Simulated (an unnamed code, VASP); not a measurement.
## ZnBrF: VASP beside the unnamed code

Contents of INCAR:

```
PREC = Accurate
ENCUT = 600
EDIFF = 1E-6
ISMEAR = 0
SIGMA = 0.1
LREAL = False
LASPH = True
NELM = 100
ALGO = Normal
ISIF = 3
LWAVE = False
LCHARG = False
GGA = PS
IBRION = 2
NSW = 100
EDIFFG = -0.05
```

KPOINTS

```
Automatic mesh
0
Gamma
  9 9 9
```

The input POSCAR:

```
ZnBrF
1.0
    1.6296188042      0.9408608553      5.1909426020
   -1.6296188042      0.9408608553      5.1909426020
    0.0000000000     -1.8817217105      5.1909426020
Zn Br F
1 1 1
Direct
    0.0000000000      0.0000000000      0.0000000000
    0.7500000000      0.7500000000      0.7500000000
    0.2500000000      0.2500000000      0.2500000000
```

Input for the unnamed code:

```yaml
crystal:
  lattice:
    - [1.6296188042, 0.9408608553, 5.190942602]
    - [-1.6296188042, 0.9408608553, 5.190942602]
    - [0.0, -1.8817217105, 5.190942602]
  atoms:
    - { symbol: Zn, position: [0.0, 0.0, 0.0] }
    - { symbol: Br, position: [0.75, 0.75, 0.75] }
    - { symbol: F, position: [0.25, 0.25, 0.25] }
basis:
  ecutwfc: 420
kpoints:
  mp_grid: { grid: [9, 9, 9] }
hamiltonian:
  xc: pbesol
scf:
  occupations: { method: gaussian, width: 0.1 }
output:
  forces: true
  stress: true
  eigenvalues: true
relax:
  adjacent_minimum: "off"
  f_tol: 0.05
  max_steps: 80
  cell: { stress_tol: 0.5 }
```

Alike in both runs: task relaxation of cell and atoms; functional PBEsol; k mesh 9 × 9 × 9; occupations gaussian, width 0.1 eV; no spin polarisation.

```csv
,VASP,unnamed code
version,VASP 6.6.1,unnamed code
potentials or method,"VASP PAW PBE potentials, release 64 (Zn, Br, F), cutoff 600 eV","scalar-relativistic, plane waves, PAW"
valence electrons in the cell,26,26
```

The unnamed code gave:

```
gap on the k mesh at the Fermi level, each at its own relaxed structure (eV) : 1.63
relaxed volume (Å³/atom)                                                     : 18.28
relaxed length of the cell vector where the two differ most (Å)              : 5.624
```

Task: Estimate VASP's values.

Result: gap on the k mesh at the Fermi level, each at its own relaxed structure (eV): 1.53; relaxed volume (Å³/atom): 17.67; relaxed length of the cell vector where the two differ most (Å): 5.422.

VASP's potentials were made for PBE, not for PBEsol.
